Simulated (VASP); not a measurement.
# Sr (P6_3/mmc) in VASP: relaxation of cell and atoms with PBEsol

Aim: the relaxation of cell and atoms of Sr with PBEsol.

Program: VASP 6.6.1. These are calculated values, not measurements. Logs are shortened: lines on timing, memory, paths and dates and some standing lists are left out, and cuts for length are marked.

**1. The cell of the first run**

Symmetry: P6_3/mmc, No. 194, hexagonal system. The conventional cell has a = 4.197 Å, b = 4.197 Å, c = 6.740 Å, α = 90.00°, β = 90.00°, γ = 120.00°. Within 5.4 Å of Sr (site symmetry -6m2) lie 12 Sr at 4.15 to 4.20 Å.

This isn't the form of Sr at room conditions, which is fcc.

**2. Relaxation of cell and atoms, PBEsol**

Input file INCAR:

```
  PREC = Accurate
  ENCUT = 600
  EDIFF = 1E-6
  ISMEAR = 0
  SIGMA = 0.1
  LREAL = F
  LASPH = T
  NELM = 80
  ALGO = Fast
  ISIF = 3
  LWAVE = F
  LCHARG = F
  GGA = PS
  IBRION = 2
  NSW = 80
  EDIFFG = -0.01
```

Input file KPOINTS:

```
Automatic mesh
0
Gamma
  12 12 6
```

Input file POSCAR:

```
Sr
1.0
    4.1967185625      0.0000000000      0.0000000000
   -2.0983592813      3.6344648877      0.0000000000
    0.0000000000      0.0000000000      6.7397289834
Sr
2
Direct
    0.3333333333      0.6666666667      0.2500000000
    0.6666666667      0.3333333333      0.7500000000
```

Potentials or basis: VASP PAW PBE potentials, release 64 (Sr_sv).

Started as:

```sh
cat potpaw_PBE.64/Sr_sv/POTCAR > POTCAR
mpirun -np 1 vasp_std > vasp.out
```

OUTCAR:

```text
PREC = Accurate
   ENCUT = 600
   EDIFF = 1E-6
   ISMEAR = 0
   LREAL = F
   LASPH = T
   NELM = 80
   ISIF = 3
   GGA = PS
   IBRION = 2
   NSW = 80
   EDIFFG = -0.01

 ion  position               nearest neighbor table
   1  0.333  0.667  0.250-   2 4.15   2 4.15   2 4.15   2 4.15   2 4.15   2 4.15
   2  0.667  0.333  0.750-   1 4.15   1 4.15   1 4.15   1 4.15   1 4.15   1 4.15

  LATTYP: Found a hexagonal cell.
 ALAT       =     4.1967185625
 C/A-ratio  =     1.6059520988

  Lattice vectors:

 A1 = (   4.1967185625,   0.0000000000,   0.0000000000)
 A2 = (  -2.0983592813,   3.6344648877,   0.0000000000)
 A3 = (   0.0000000000,   0.0000000000,   6.7397289834)

Analysis of symmetry for initial positions (statically):
=====================================================================
 Subroutine PRICEL returns:
 Original cell was already a primitive cell.

 Routine SETGRP: Setting up the symmetry group for a
 hexagonal supercell.

 Subroutine GETGRP returns: Found 24 space group operations
 (whereof 12 operations were pure point group operations)
 out of a pool of 24 trial point group operations.

The static configuration has the point symmetry D_3d.
 The point group associated with its full space group is D_6h.

Analysis of symmetry for dynamics (positions and initial velocities):
=====================================================================
 Subroutine PRICEL returns:
 Original cell was already a primitive cell.

 Routine SETGRP: Setting up the symmetry group for a
 hexagonal supercell.

 Subroutine GETGRP returns: Found 24 space group operations
 (whereof 12 operations were pure point group operations)
 out of a pool of 24 trial point group operations.

The dynamic configuration has the point symmetry D_3d.
 The point group associated with its full space group is D_6h.

 Subroutine INISYM returns: Found 24 space group operations
 (whereof 12 operations are pure point group operations),
 and found     1 'primitive' translations

----------------------------------------------------------------------------------------

                                     Primitive cell

  volume of cell :     102.7999

  direct lattice vectors                    reciprocal lattice vectors
     4.196718563  0.000000000  0.000000000     0.238281406  0.137571834  0.000000000
    -2.098359281  3.634464888  0.000000000     0.000000000  0.275143668  0.000000000
     0.000000000  0.000000000  6.739728983     0.000000000  0.000000000  0.148373919

  length of vectors
     4.196718563  4.196718563  6.739728983     0.275143668  0.275143668  0.148373919

  position of ions in fractional coordinates (direct lattice)
     0.333333333  0.666666667  0.250000000
     0.666666667  0.333333333  0.750000000

  ion indices of the primitive-cell ions
   primitive index   ion index
                 1           1
                 2           2

----------------------------------------------------------------------------------------

 KPOINTS: Automatic mesh

Automatic generation of k-mesh.
 Grid dimensions read from file:
 generate k-points for:   12   12    6

 Generating k-lattice:

  Cartesian coordinates                     Fractional coordinates (reciprocal lattice)
     0.019856784  0.011464319  0.000000000     0.083333333  0.000000000  0.000000000
     0.000000000  0.022928639  0.000000000     0.000000000  0.083333333  0.000000000
     0.000000000  0.000000000  0.024728986     0.000000000  0.000000000  0.166666667

  Length of vectors
     0.022928639  0.022928639  0.024728986

  Shift w.r.t. Gamma in fractional coordinates (k-lattice)
     0.000000000  0.000000000  0.000000000

 Subroutine IBZKPT returns following result:
 ===========================================

 Found     76 irreducible k-points:

 Following reciprocal coordinates:
            Coordinates               Weight
  0.000000  0.000000  0.000000      1.000000
  0.083333 -0.000000  0.000000      6.000000
  0.166667  0.000000  0.000000      6.000000
  0.250000  0.000000  0.000000      6.000000
  0.333333  0.000000  0.000000      6.000000
  0.416667  0.000000  0.000000      6.000000
[... 16 lines left out ...]
  0.250000  0.000000  0.166667     12.000000
  0.333333  0.000000  0.166667     12.000000
 [... further k-points ...]
   k-points           NKPTS =     76   k-points in BZ     NKDIM =     76   number of bands    NBANDS=     14
   number of dos      NEDOS =    301   number of ions     NIONS =      2
   total plane-waves  NPLWV =  69984
   dimension x,y,z NGX =    36 NGY =   36 NGZ =   54
   dimension x,y,z NGXF=    72 NGYF=   72 NGZF=  108
   ions per type =               2
   NGX,Y,Z   is equivalent  to a cutoff of  14.26, 14.26, 13.32 a.u.
   NGXF,Y,Z  is equivalent  to a cutoff of  28.52, 28.52, 26.64 a.u.
 SYSTEM =  unknown system
   PREC   = accura    normal or accurate (medium, high low for compatibility)
   ISTART =      0    job   : 0-new  1-cont  2-samecut
   ICHARG =      2    charge: 1-file 2-atom 10-const
   ISPIN  =      1    spin polarized calculation?
   LNONCOLLINEAR =      F non collinear calculations
   LSORBIT =      F    spin-orbit coupling
   LASPH  =      T    aspherical Exc in radial PAW
   ENCUT  =  600.0 eV  44.10 Ry    6.64 a.u.   8.38  8.38 13.46*2*pi/ulx,y,z
   NELM   =     80;   NELMIN=  2; NELMDL= -5     # of ELM steps
   EDIFF  = 0.1E-05   stopping-criterion for ELM
   LREAL  =      F    real-space projection
   EDIFFG = -.1E-01   stopping-criterion for IOM
   NSW    =     80    number of steps for IOM
   IBRION =      2    ionic relax: 0-MD 1-quasi-New 2-CG
   NFREE  =      1    steps in history (QN), initial steepest desc. (CG)
   ISIF   =      3    stress and relaxation
   ISYM   =      2    0-nonsym 1-usesym 2-fastsym
   POTIM  = 0.5000    time-step for ionic-motion
   TEBEG  =    0.0;   TEEND  =   0.0 temperature during run
   PSTRESS=    0.0 pullay stress
   NELECT =      20.0000    total number of electrons
   NUPDOWN=      -1.0000    fix difference up-down
   EMIN   =  10.00;   EMAX   =-10.00  energy-range for DOS
   EFERMI =   0.00;   METHOD = LEGACY
   ISMEAR =     0;   SIGMA  =   0.10  broadening in eV -4-tet -1-fermi 0-gaus
   EFERMI_NEDOS =   21; number of points for ismear=-14 and -15
   IALGO  =     68    algorithm
   IMIX   =      4    mixing-type and parameters
     AMIX     =   0.40;   BMIX     =  1.00
     AMIX_MAG =   1.60;   BMIX_MAG =  1.00
  volume/ion in A,a.u.               =      51.40       346.86
  Fermi-wavevector in a.u.,A,eV,Ry     =   0.948609  1.792611 12.243326  0.899859
  Thomas-Fermi vector in A             =   2.076814
   LORBIT       =      0    0 simple, 1 ext, 2 COOP (PROOUT), +10 PAW based schemes
   GGA     = PS    functional components
   LHFCALC =     F    Hartree Fock is set to
   AEXX    =    0.0000 exact exchange contribution
   IVDW    =     0    specifies the selected vdW correction
   LEPSILON=     F    determine dielectric tensor
   LRPA    =     F    only Hartree local field effects (RPA)
 conjugate gradient relaxation of ions
 non-spin polarized calculation
 RMM-DIIS sequential band-by-band and
 Gauss-broadening in eV      SIGMA  =   0.10
  energy-cutoff  :      600.00
  volume of cell :      102.80
 maximum number of plane-waves:      3494
 NGX is ok and might be reduce to    36

--------------------------------------- Ionic step        1  -------------------------------------------

 number of electron      20.0000000 magnetization

 Free energy of the ion-electron system (eV)
  ---------------------------------------------------
  ext. energy  EPLUGINS =         0.00000000
  ---------------------------------------------------
  free energy    TOTEN  =        -3.67194932 eV

  energy without entropy =       -3.65991683  energy(sigma->0) =       -3.66593308

------------------------ aborting loop because EDIFF is reached ----------------------------------------

  FORCE on cell =-STRESS in cart. coord.  units (eV):
  Direction    XX          YY          ZZ          XY          YZ          ZX
  --------------------------------------------------------------------------------------
  -------------------------------------------------------------------------------------
  Total        0.0657350      0.0657350      0.3588445     -0.0000000      0.0000000      0.0000000
  in kB        1.0245056      1.0245056      5.5927336     -0.0000000      0.0000000      0.0000000
  external PRESSURE =       2.5472483 kB  Pullay stress =       0.0000000 kB

 VOLUME and BASIS-vectors are now :
 -----------------------------------------------------------------------------
  energy-cutoff  :      600.00
  volume of cell :      102.80
      direct lattice vectors                 reciprocal lattice vectors
     4.196718563  0.000000000  0.000000000     0.238281406  0.137571834  0.000000000
    -2.098359281  3.634464888  0.000000000     0.000000000  0.275143668  0.000000000
     0.000000000  0.000000000  6.739728983     0.000000000  0.000000000  0.148373919
[... 253 lines left out ...]
 POSITION                                       TOTAL-FORCE (eV/Angst)
 -----------------------------------------------------------------------------------
     -0.00000      2.42761      1.71589        -0.000000      0.000000      0.000000
      2.10237      1.21380      5.14767         0.000000     -0.000000      0.000000
 -----------------------------------------------------------------------------------
    total drift:                                0.000000     -0.000000      0.000000

  FREE ENERGIE OF THE ION-ELECTRON SYSTEM (eV)
  ---------------------------------------------------
  free  energy   TOTEN  =        -3.6753867006 eV

  energy  without entropy=       -3.6625258383  energy(sigma->0) =       -3.66895627

--------------------------------------- Ionic step        9  -------------------------------------------

 number of electron      20.0000000 magnetization

 Free energy of the ion-electron system (eV)
  ---------------------------------------------------
  ext. energy  EPLUGINS =         0.00000000
  ---------------------------------------------------
  free energy    TOTEN  =        -3.67545050 eV

  energy without entropy =       -3.66248802  energy(sigma->0) =       -3.66896926

 E-fermi :   1.6798     XC(G=0):  -7.5782

 val. band max:        1.6789048755   @ k =   0.3333   0.3333   0.3333
 cond. band min:       1.6821543045   @ k =   0.3333   0.3333   0.3333
 fundamental gap:      0.0032494290
 Fermi energy:         1.6797560815

 k-point     1 :       0.0000    0.0000    0.0000
  band No.  band energies     occupation
      1     -34.7843      2.00000
      2     -34.7667      2.00000
      3     -16.9099      2.00000
      4     -16.7091      2.00000
      5     -16.7091      2.00000
      6     -16.6774      2.00000
      7     -16.6774      2.00000
      8     -16.6757      2.00000
      9      -2.0774      2.00000
     10       0.4807      2.00000
     11       1.7855      0.13489
     12       3.9963      0.00000
     13       3.9991      0.00000
     14       3.9991      0.00000

 k-point     2 :       0.0833   -0.0000    0.0000
  band No.  band energies     occupation
      1     -34.7832      2.00000
      2     -34.7662      2.00000
      3     -16.9047      2.00000
      4     -16.7212      2.00000
      5     -16.7130      2.00000
      6     -16.6900      2.00000
      7     -16.6794      2.00000
      8     -16.6777      2.00000
      9      -1.9729      2.00000
     10       0.5903      2.00000
[... 362 lines left out ...]
 k-point    24 :       0.3333    0.0000    0.1667
  band No.  band energies     occupation
      1     -34.7710      2.00000
      2     -34.7623      2.00000
      3     -16.8651      2.00000
      4     -16.8257      2.00000
      5     -16.8063      2.00000
      6     -16.7464      2.00000
      7     -16.7090      2.00000
      8     -16.7044      2.00000
      9      -0.4979      2.00000
     10       1.2189      2.00000
     11       1.9647      0.00006
     12       2.2297      0.00000
     13       3.2999      0.00000
     14       3.3983      0.00000

 [... further k-points ...]
[... 5 lines left out ...]
  --------------------------------------------------------------------------------------
  -------------------------------------------------------------------------------------
  Total       -0.0118706     -0.0118706      0.0177821      0.0000000      0.0000000      0.0000000
  in kB       -0.1812067     -0.1812067      0.2714470      0.0000000      0.0000000      0.0000000
  external PRESSURE =      -0.0303222 kB  Pullay stress =       0.0000000 kB

 VOLUME and BASIS-vectors are now :
 -----------------------------------------------------------------------------
  energy-cutoff  :      600.00
  volume of cell :      104.96
      direct lattice vectors                 reciprocal lattice vectors
     4.200467013 -0.000000000  0.000000000     0.238068766  0.137449066 -0.000000000
    -2.100233506  3.637711141 -0.000000000     0.000000000  0.274898133 -0.000000000
     0.000000000  0.000000000  6.868831627    -0.000000000  0.000000000  0.145585167

 POSITION                                       TOTAL-FORCE (eV/Angst)
 -----------------------------------------------------------------------------------
     -0.00000      2.42514      1.71721        -0.000000      0.000000      0.000000
      2.10023      1.21257      5.15162         0.000000     -0.000000      0.000000
 -----------------------------------------------------------------------------------
    total drift:                                0.000000     -0.000000      0.000000

  FREE ENERGIE OF THE ION-ELECTRON SYSTEM (eV)
  ---------------------------------------------------
  free  energy   TOTEN  =        -3.6754505008 eV

  energy  without entropy=       -3.6624880218  energy(sigma->0) =       -3.66896926

 reached required accuracy - stopping structural energy minimisation
```

Run time: 6 min. Hardware: 1 thread of Intel Xeon 6975P-C (Granite Rapids), shared host; peak memory 0.35 GiB.

Results:

```yaml
Free_energy: -3.6755 eV
Relaxed_volume: 52.48 Å³/atom
Relaxed_cell: a = 4.200 Å, b = 4.200 Å, c = 6.869 Å, α = 90.00°, β = 90.00°, γ = 120.00°
Space_group_after_relaxing_to_0.1_Å: P6_3/mmc (No. 194)
Energy_gained_by_relaxing: 1.8 meV/atom
Ionic_steps: 9
Pressure_after_relaxing: 0.0 GPa
Band_gap_on_the_k_mesh: zero (bands 10 and 11 overlap by 0.24 eV)
```

Step by step:
| step | energy change (eV) | largest force (eV/Å) | pressure (GPa) | volume (Å³) |
| --- | --- | --- | --- | --- |
| 1 | 0.0000 | 0.0000 | 0.25 | 102.80 |
| 2 | -0.0025 | 0.0000 | 0.10 | 104.02 |
| 3 | -0.0033 | 0.0000 | -0.12 | 105.31 |
| 4 | -0.0032 | 0.0000 | 0.02 | 104.97 |
| 5 | -0.0033 | 0.0000 | -0.03 | 105.16 |
| 6 | -0.0033 | 0.0000 | -0.02 | 105.20 |
| 7 | -0.0033 | 0.0000 | -0.01 | 105.26 |
| 8 | -0.0034 | 0.0000 | -0.02 | 105.09 |
| 9 | -0.0035 | 0.0000 | 0.00 | 104.96 |

Final structure:
```yaml
crystal:
  lattice:
    - [4.20047, 0.00000, 0.00000]
    - [-2.10023, 3.63771, 0.00000]
    - [0.00000, 0.00000, 6.86883]
  atoms:
    - { symbol: Sr, position: [0.33333, 0.66667, 0.25000] }
    - { symbol: Sr, position: [0.66667, 0.33333, 0.75000] }
```

Caveat: the PAW data sets were made with another functional, which shifts forces and pressure a little. Zero-point motion and thermal expansion aren't in these numbers.
